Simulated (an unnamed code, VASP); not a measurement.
## Two plane-wave programs on Be

```xyz
4
Lattice="2.1944 0.0000 0.0000 -1.0972 1.9004 0.0000 0.0000 0.0000 8.4076" Properties=species:S:1:pos:R:3 pbc="T T T"
Be    0.0000    1.2669    0.9161
Be    1.0972    0.6335    5.1199
Be    0.0000    1.2669    3.2877
Be    1.0972    0.6335    7.4915
```

Alike in both runs: functional PBE; k mesh 9 × 9 × 4; occupations gaussian, width 0.1 eV; no spin polarisation.

The unnamed code relaxed the structure, and its values are those at the end. VASP's run is a single point on that final structure, the one shown.

|  | VASP | unnamed code |
| --- | --- | --- |
| version | VASP 6.6.1 | unnamed code |
| potentials or method | VASP PAW PBE potentials, release 64 (Be) | scalar-relativistic, plane waves, PAW |
| plane-wave cutoff (eV) | 520 | 420 |
| valence electrons in the cell | 8 | 8 |

VASP gave:

- gap on the k mesh at the Fermi level (eV): none
- pressure (GPa): 0.2
- rms of the force components (eV/Å): 0.007

What did the unnamed code give for the same quantities?

gap on the k mesh at the Fermi level (eV): none; pressure (GPa): 0.1; rms of the force components (eV/Å): 0.012.

A gap of «none» marks a metal or a gap that the smearing closes.

The k mesh is coarse, so the values compare programs but aren't converged.
